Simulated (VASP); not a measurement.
Write the native input for VASP 6.6.1 that does the following.

| Property | Result |
| --- | --- |
| Task | single point |
| Functional | LDA |
| Potentials or basis | VASP PAW LDA potentials, release 64 (Ti_sv, S) |
| Cutoff | 500 eV |
| k mesh | 7 × 7 × 4 |
| Occupations | fermi-dirac, width 0.1 eV |
| Spin | no spin polarisation |
| Hubbard terms | Ti d U = 2.0 eV |
| Dipole correction | no |
| Further INCAR settings | ALGO = Normal; EDIFF = 1e-06; NBANDS = 19 |

The structure of TiS2 lies in POSCAR:

```
TiS2
1.0
    3.4345966850      0.0000000000      0.0000000000
   -1.7172983425      2.9744483054      0.0000000000
    0.0000000000      0.0000000000      5.7327163309
Ti S
1 2
Direct
    0.0000000000      0.0000000000      0.0000000000
    0.3333333333      0.6666666667      0.2500000000
    0.6666666667      0.3333333333      0.7500000000
```

One way to write it, as run:

INCAR

```
SYSTEM = TiS2
ALGO     = Normal         ! electronic algorithm
EDIFF    = 1E-6           ! SCF threshold, eV
ENCUT    = 500            ! plane-wave cutoff, eV
GGA_COMPAT= .False.      
ISIF     = 2              ! what is computed and relaxed
ISMEAR   = -1             ! smearing method
LASPH    = .True.         ! aspherical terms in the spheres
LCHARG   = .True.         ! write CHGCAR
LDAU     = .True.         ! DFT+U
LDAUJ    = 0 0          
LDAUL    = 2 -1           ! shell
LDAUPRINT= 1            
LDAUTYPE = 2            
LDAUU    = 2 0            ! U, eV
LELF     = .True.         ! ELF
LMAXMIX  = 4              ! l up to which the mixer works
LREAL    = .False.        ! projectors in reciprocal space
LVHAR    = .True.       
LWAVE    = .False.        ! write WAVECAR
NBANDS   = 19             ! bands
NELM     = 200            ! most SCF steps
PREC     = Accurate       ! precision mode
SIGMA    = 0.1            ! smearing width, eV
```

KPOINTS

```
k-points
0
Gamma
  7 7 4
  0 0 0
```

Potentials or basis: VASP PAW LDA potentials, release 64 (Ti_sv, S).

Run with:

```bash
$ cat potpaw_LDA.64/Ti_sv/POTCAR potpaw_LDA.64/S/POTCAR > POTCAR
$ mpirun -np 1 vasp_std > vasp.out
```

Results of the run:

The pressure is -6.0 GPa. The largest force is 0.502 eV/Å.

Caveat: the cell stands under tension; U without spin polarisation on a metal has little footing.

Wall time 27 s on 1 thread of Intel(R) Xeon(R) Platinum 8375C CPU @ 2.90GHz (Ice Lake), with other jobs on the host, peak memory 0.16 GiB.
